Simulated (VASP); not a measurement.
# BeSe (F-43m) in VASP: relaxation of volume and atoms at fixed shape with PBEsol

Aim: the relaxation of volume and atoms at fixed shape of BeSe with PBEsol.

Everything below comes from runs of VASP 6.6.1. Logs are shortened: lines on timing, memory, paths and dates and some standing lists are left out, and cuts for length are marked.

## Step 1: The cell of the first run

The structure is cubic, space group F-43m (No. 216). The conventional cell has a = 5.129 Å, b = 5.129 Å, c = 5.129 Å, α = 90.00°, β = 90.00°, γ = 90.00°. Within 2.9 Å of Be (site symmetry -43m) lie 4 Se at 2.22 Å. Within 2.9 Å of Se (site symmetry -43m) lie 4 Be at 2.22 Å.

## Step 2: Relaxation of volume and atoms at fixed shape, PBEsol

Input file INCAR:

```
SYSTEM = BeSe
PREC = Accurate ; ENCUT = 600
EDIFF = 1E-7 ; ISMEAR = -1
SIGMA = 0.05 ; LREAL = Auto
LASPH = .True. ; NELM = 120
ALGO = Normal ; ISIF = 8
LWAVE = .False. ; LCHARG = .False.
GGA = PS ; IBRION = 2
NSW = 100 ; EDIFFG = -0.03
GGA_COMPAT = .False. ; NELMIN = 4
```

Input file KPOINTS:

```
Automatic mesh
0
Gamma
  1 1 1
  0.5 0.5 0.5
```

Input file POSCAR:

```
BeSe
1.0
   10.2576430000      0.0000000000      0.0000000000
    0.0000000000     10.2576430000      0.0000000000
    0.0000000000      0.0000000000     10.2576430000
Be Se
32 32
Direct
    0.0000000000      0.0000000000      0.0000000000
    0.0000000000      0.0000000000      0.5000000000
    0.0000000000      0.5000000000      0.0000000000
    0.0000000000      0.5000000000      0.5000000000
    0.5000000000      0.0000000000      0.0000000000
    0.5000000000      0.0000000000      0.5000000000
    0.5000000000      0.5000000000      0.0000000000
    0.5000000000      0.5000000000      0.5000000000
    0.2500000000      0.2500000000      0.0000000000
    0.2500000000      0.2500000000      0.5000000000
    0.2500000000      0.7500000000      0.0000000000
    0.2500000000      0.7500000000      0.5000000000
    0.7500000000      0.2500000000      0.0000000000
    0.7500000000      0.2500000000      0.5000000000
    0.7500000000      0.7500000000      0.0000000000
    0.7500000000      0.7500000000      0.5000000000
    0.2500000000      0.0000000000      0.2500000000
    0.2500000000      0.0000000000      0.7500000000
    0.2500000000      0.5000000000      0.2500000000
    0.2500000000      0.5000000000      0.7500000000
    0.7500000000      0.0000000000      0.2500000000
    0.7500000000      0.0000000000      0.7500000000
    0.7500000000      0.5000000000      0.2500000000
    0.7500000000      0.5000000000      0.7500000000
    0.0000000000      0.2500000000      0.2500000000
    0.0000000000      0.2500000000      0.7500000000
    0.0000000000      0.7500000000      0.2500000000
    0.0000000000      0.7500000000      0.7500000000
    0.5000000000      0.2500000000      0.2500000000
    0.5000000000      0.2500000000      0.7500000000
    0.5000000000      0.7500000000      0.2500000000
    0.5000000000      0.7500000000      0.7500000000
    0.1250000000      0.1250000000      0.1250000000
    0.1250000000      0.1250000000      0.6250000000
    0.1250000000      0.6250000000      0.1250000000
    0.1250000000      0.6250000000      0.6250000000
    0.6250000000      0.1250000000      0.1250000000
    0.6250000000      0.1250000000      0.6250000000
    0.6250000000      0.6250000000      0.1250000000
    0.6250000000      0.6250000000      0.6250000000
    0.3750000000      0.3750000000      0.1250000000
    0.3750000000      0.3750000000      0.6250000000
    0.3750000000      0.8750000000      0.1250000000
    0.3750000000      0.8750000000      0.6250000000
    0.8750000000      0.3750000000      0.1250000000
    0.8750000000      0.3750000000      0.6250000000
    0.8750000000      0.8750000000      0.1250000000
    0.8750000000      0.8750000000      0.6250000000
    0.3750000000      0.1250000000      0.3750000000
    0.3750000000      0.1250000000      0.8750000000
    0.3750000000      0.6250000000      0.3750000000
    0.3750000000      0.6250000000      0.8750000000
    0.8750000000      0.1250000000      0.3750000000
    0.8750000000      0.1250000000      0.8750000000
    0.8750000000      0.6250000000      0.3750000000
    0.8750000000      0.6250000000      0.8750000000
    0.1250000000      0.3750000000      0.3750000000
    0.1250000000      0.3750000000      0.8750000000
    0.1250000000      0.8750000000      0.3750000000
    0.1250000000      0.8750000000      0.8750000000
    0.6250000000      0.3750000000      0.3750000000
    0.6250000000      0.3750000000      0.8750000000
    0.6250000000      0.8750000000      0.3750000000
    0.6250000000      0.8750000000      0.8750000000
```

Potentials or basis: VASP PAW PBE potentials, release 64 (Be, Se).

Launch:

```sh
cat potpaw_PBE.64/Be/POTCAR potpaw_PBE.64/Se/POTCAR > POTCAR
mpirun -np 1 vasp_std > vasp.out
```

OUTCAR:

```text
SYSTEM = BeSe
   PREC = Accurate
   ENCUT = 600
   EDIFF = 1E-7
   ISMEAR = -1
   LREAL = Auto
   LASPH = .True.
   NELM = 120
   ISIF = 8
   GGA = PS
   IBRION = 2
   NSW = 100
   EDIFFG = -0.03
   NELMIN = 4

 ion  position               nearest neighbor table
   1  0.000  0.000  0.000-  33 2.22  47 2.22  54 2.22  60 2.22
   2  0.000  0.000  0.500-  34 2.22  48 2.22  53 2.22  59 2.22
   3  0.000  0.500  0.000-  35 2.22  45 2.22  56 2.22  58 2.22
   4  0.000  0.500  0.500-  36 2.22  46 2.22  55 2.22  57 2.22
   5  0.500  0.000  0.000-  37 2.22  43 2.22  50 2.22  64 2.22
   6  0.500  0.000  0.500-  38 2.22  44 2.22  49 2.22  63 2.22
[... 56 lines left out ...]
  63  0.625  0.875  0.375-   6 2.22  16 2.22  21 2.22  31 2.22
  64  0.625  0.875  0.875-   5 2.22  15 2.22  22 2.22  32 2.22

  LATTYP: Found a simple cubic cell.
 ALAT       =    10.2576430000

  Lattice vectors:

 A1 = (  10.2576430000,   0.0000000000,   0.0000000000)
 A2 = (   0.0000000000,  10.2576430000,   0.0000000000)
 A3 = (   0.0000000000,   0.0000000000,  10.2576430000)

Analysis of symmetry for initial positions (statically):
=====================================================================
 Subroutine PRICEL returns following result:

  LATTYP: Found a face centered cubic cell.
 ALAT       =     5.1288215000

  Lattice vectors:

 A1 = (   2.5644107500,  -2.5644107500,   0.0000000000)
 A2 = (   2.5644107500,   0.0000000000,   2.5644107500)
 A3 = (   0.0000000000,  -2.5644107500,   2.5644107500)

  32 primitive cells build up your supercell.

 Routine SETGRP: Setting up the symmetry group for a
 simple cubic supercell.

 Subroutine GETGRP returns: Found 24 space group operations
 (whereof 24 operations were pure point group operations)
 out of a pool of 48 trial point group operations.

The static configuration has the point symmetry T_d .

Analysis of symmetry for dynamics (positions and initial velocities):
=====================================================================
 Subroutine PRICEL returns following result:

  LATTYP: Found a face centered cubic cell.
 ALAT       =     5.1288215000

  Lattice vectors:

 A1 = (   2.5644107500,  -2.5644107500,   0.0000000000)
 A2 = (   2.5644107500,   0.0000000000,   2.5644107500)
 A3 = (   0.0000000000,  -2.5644107500,   2.5644107500)

  32 primitive cells build up your supercell.

 Routine SETGRP: Setting up the symmetry group for a
 simple cubic supercell.

 Subroutine GETGRP returns: Found 24 space group operations
 (whereof 24 operations were pure point group operations)
 out of a pool of 48 trial point group operations.

The dynamic configuration has the point symmetry T_d .

 Subroutine INISYM returns: Found 24 space group operations
 (whereof 24 operations are pure point group operations),
 and found    32 'primitive' translations

----------------------------------------------------------------------------------------

[... 85 lines left out ...]
   IALGO  =     38    algorithm
   IMIX   =      4    mixing-type and parameters
     AMIX     =   0.40;   BMIX     =  1.00
     AMIX_MAG =   1.60;   BMIX_MAG =  1.00
  volume/ion in A,a.u.               =      16.86       113.80
  Fermi-wavevector in a.u.,A,eV,Ry     =   1.013384  1.915017 13.972455  1.026946
  Thomas-Fermi vector in A             =   2.146549
   LORBIT       =      0    0 simple, 1 ext, 2 COOP (PROOUT), +10 PAW based schemes
   GGA     = PS    functional components
   LHFCALC =     F    Hartree Fock is set to
   AEXX    =    0.0000 exact exchange contribution
   IVDW    =     0    specifies the selected vdW correction
   LEPSILON=     F    determine dielectric tensor
   LRPA    =     F    only Hartree local field effects (RPA)
 conjugate gradient relaxation of ions
 non-spin polarized calculation
  energy-cutoff  :      600.00
  volume of cell :     1079.30
 maximum number of plane-waves:     35880
 NGX is ok and might be reduce to    80

--------------------------------------- Ionic step        1  -------------------------------------------

 number of electron     256.0000041 magnetization

 Free energy of the ion-electron system (eV)
  ---------------------------------------------------
  ext. energy  EPLUGINS =         0.00000000
  ---------------------------------------------------
  free energy    TOTEN  =      -300.30961656 eV

  energy without entropy =     -300.30961656  energy(sigma->0) =     -300.30961656

------------------------ aborting loop because EDIFF is reached ----------------------------------------

  FORCE on cell =-STRESS in cart. coord.  units (eV):
  Direction    XX          YY          ZZ          XY          YZ          ZX
  --------------------------------------------------------------------------------------
  -------------------------------------------------------------------------------------
  Total        5.2360321      5.2360321      5.2360321     -0.0000000      0.0000000     -0.0000000
  in kB        7.7726685      7.7726685      7.7726685     -0.0000000      0.0000000     -0.0000000
  external PRESSURE =       7.7726685 kB  Pullay stress =       0.0000000 kB

 VOLUME and BASIS-vectors are now :
 -----------------------------------------------------------------------------
  energy-cutoff  :      600.00
  volume of cell :     1079.30
      direct lattice vectors                 reciprocal lattice vectors
    10.257643000  0.000000000  0.000000000     0.097488283  0.000000000  0.000000000
     0.000000000 10.257643000  0.000000000     0.000000000  0.097488283  0.000000000
     0.000000000  0.000000000 10.257643000     0.000000000  0.000000000  0.097488283

 POSITION                                       TOTAL-FORCE (eV/Angst)
 -----------------------------------------------------------------------------------
      0.00000      0.00000      0.00000        -0.000000      0.000000      0.000000
      0.00000      0.00000      5.12882        -0.000000      0.000000      0.000000
      0.00000      5.12882      0.00000        -0.000000      0.000000      0.000000
      0.00000      5.12882      5.12882        -0.000000      0.000000      0.000000
      5.12882      0.00000      0.00000        -0.000000      0.000000      0.000000
      5.12882      0.00000      5.12882        -0.000000      0.000000      0.000000
[... 56 lines left out ...]
      6.41103      8.97544      3.84662         0.000000      0.000000     -0.000000
      6.41103      8.97544      8.97544        -0.000000     -0.000000     -0.000000
 -----------------------------------------------------------------------------------
    total drift:                                0.000000     -0.000000      0.000000

  FREE ENERGIE OF THE ION-ELECTRON SYSTEM (eV)
  ---------------------------------------------------
  free  energy   TOTEN  =      -300.3096165600 eV

  energy  without entropy=     -300.3096165599  energy(sigma->0) =     -300.30961656

--------------------------------------- Ionic step        2  -------------------------------------------

 number of electron     256.0000039 magnetization

 Free energy of the ion-electron system (eV)
  ---------------------------------------------------
  ext. energy  EPLUGINS =         0.00000000
  ---------------------------------------------------
  free energy    TOTEN  =      -300.33329747 eV

  energy without entropy =     -300.33329747  energy(sigma->0) =     -300.33329747

 E-fermi :   3.9963     XC(G=0):  -9.5654

 val. band max:        2.6523169947   @ k =   0.5000   0.5000   0.5000
 cond. band min:       7.2353634234   @ k =   0.5000   0.5000   0.5000
 fundamental gap:      4.5830464287
 Fermi energy:         3.9963458960

 k-point     1 :       0.5000    0.5000    0.5000
  band No.  band energies     occupation
      1      -9.9582      2.00000
      2      -9.9582      2.00000
      3      -9.9582      2.00000
      4      -9.9582      2.00000
      5      -9.9582      2.00000
      6      -9.9582      2.00000
[... 132 lines left out ...]
    139       7.2354      0.00000
    140       7.2354      0.00000
 [bands above 140 left out]

------------------------ aborting loop because EDIFF is reached ----------------------------------------

  FORCE on cell =-STRESS in cart. coord.  units (eV):
  Direction    XX          YY          ZZ          XY          YZ          ZX
  --------------------------------------------------------------------------------------
  -------------------------------------------------------------------------------------
  Total       -1.0669303     -1.0669303     -1.0669303      0.0000000      0.0000000      0.0000000
  in kB       -1.5652067     -1.5652067     -1.5652067      0.0000000      0.0000000      0.0000000
  external PRESSURE =      -1.5652067 kB  Pullay stress =       0.0000000 kB

 VOLUME and BASIS-vectors are now :
 -----------------------------------------------------------------------------
  energy-cutoff  :      600.00
  volume of cell :     1092.13
      direct lattice vectors                 reciprocal lattice vectors
    10.298128648  0.000000000  0.000000000     0.097105021  0.000000000  0.000000000
     0.000000000 10.298128648  0.000000000     0.000000000  0.097105021  0.000000000
     0.000000000  0.000000000 10.298128648     0.000000000  0.000000000  0.097105021

 POSITION                                       TOTAL-FORCE (eV/Angst)
 -----------------------------------------------------------------------------------
     10.29813      0.00000      0.00000        -0.000000     -0.000000     -0.000000
     10.29813      0.00000      5.14906        -0.000000     -0.000000     -0.000000
     10.29813      5.14906      0.00000        -0.000000     -0.000000     -0.000000
     10.29813      5.14906      5.14906        -0.000000     -0.000000     -0.000000
      5.14906      0.00000      0.00000        -0.000000      0.000000     -0.000000
      5.14906      0.00000      5.14906        -0.000000     -0.000000     -0.000000
[... 56 lines left out ...]
      6.43633      9.01086      3.86180        -0.000000      0.000000     -0.000000
      6.43633      9.01086      9.01086        -0.000000      0.000000      0.000000
 -----------------------------------------------------------------------------------
    total drift:                                0.000000     -0.000000      0.000000

  FREE ENERGIE OF THE ION-ELECTRON SYSTEM (eV)
  ---------------------------------------------------
  free  energy   TOTEN  =      -300.3332974716 eV

  energy  without entropy=     -300.3332974715  energy(sigma->0) =     -300.33329747

 reached required accuracy - stopping structural energy minimisation
```

Wall time 19 min (1 thread of Oxide Virtual Turin-like, shared host); peak memory 1.3 GiB.

What came out:

```yaml
Free_energy: -300.3333 eV
Relaxed_volume: 17.06 Å³/atom
Relaxed_cell: a = 10.298 Å, b = 10.298 Å, c = 10.298 Å, α = 90.00°, β = 90.00°, γ = 90.00°
Space_group_after_relaxing_to_0.1_Å: F-43m (No. 216)
Energy_gained_by_relaxing: 0.4 meV/atom
Ionic_steps: 2
Pressure_after_relaxing: -0.2 GPa
Band_gap_on_the_k_mesh: 4.58 eV
```

The path:
```
step  energy change (eV)  largest force (eV/Å)  pressure (GPa)  volume (Å³)
   1              0.0000                0.0000            0.78      1079.30
   2             -0.0237                0.0000           -0.16      1092.13
```

Final structure:
```
Be Se
1.0
    10.29813    0.00000    0.00000
     0.00000   10.29813    0.00000
     0.00000    0.00000   10.29813
Be Se
32 32
Cartesian
  10.2981 0.0000 0.0000
  10.2981 0.0000 5.1491
  10.2981 5.1491 0.0000
  10.2981 5.1491 5.1491
  5.1491 0.0000 0.0000
  5.1491 0.0000 5.1491
  5.1491 5.1491 0.0000
  5.1491 5.1491 5.1491
  2.5745 2.5745 0.0000
  2.5745 2.5745 5.1491
  2.5745 7.7236 0.0000
  2.5745 7.7236 5.1491
  7.7236 2.5745 0.0000
  7.7236 2.5745 5.1491
  7.7236 7.7236 0.0000
  7.7236 7.7236 5.1491
  2.5745 0.0000 2.5745
  2.5745 0.0000 7.7236
  2.5745 5.1491 2.5745
  2.5745 5.1491 7.7236
  7.7236 0.0000 2.5745
  7.7236 0.0000 7.7236
  7.7236 5.1491 2.5745
  7.7236 5.1491 7.7236
  10.2981 2.5745 2.5745
  10.2981 2.5745 7.7236
  10.2981 7.7236 2.5745
  10.2981 7.7236 7.7236
  5.1491 2.5745 2.5745
  5.1491 2.5745 7.7236
  5.1491 7.7236 2.5745
  5.1491 7.7236 7.7236
  1.2873 1.2873 1.2873
  1.2873 1.2873 6.4363
  1.2873 6.4363 1.2873
  1.2873 6.4363 6.4363
  6.4363 1.2873 1.2873
  6.4363 1.2873 6.4363
  6.4363 6.4363 1.2873
  6.4363 6.4363 6.4363
  3.8618 3.8618 1.2873
  3.8618 3.8618 6.4363
  3.8618 9.0109 1.2873
  3.8618 9.0109 6.4363
  9.0109 3.8618 1.2873
  9.0109 3.8618 6.4363
  9.0109 9.0109 1.2873
  9.0109 9.0109 6.4363
  3.8618 1.2873 3.8618
  3.8618 1.2873 9.0109
  3.8618 6.4363 3.8618
  3.8618 6.4363 9.0109
  9.0109 1.2873 3.8618
  9.0109 1.2873 9.0109
  9.0109 6.4363 3.8618
  9.0109 6.4363 9.0109
  1.2873 3.8618 3.8618
  1.2873 3.8618 9.0109
  1.2873 9.0109 3.8618
  1.2873 9.0109 9.0109
  6.4363 3.8618 3.8618
  6.4363 3.8618 9.0109
  6.4363 9.0109 3.8618
  6.4363 9.0109 9.0109
```

Caveat: the k points lie up to 0.61 Å⁻¹ apart in the final cell; the PAW data sets were made with another functional, which shifts forces and pressure a little; a shifted mesh leaves out Γ, where band edges can lie. A k mesh can miss the band edges.
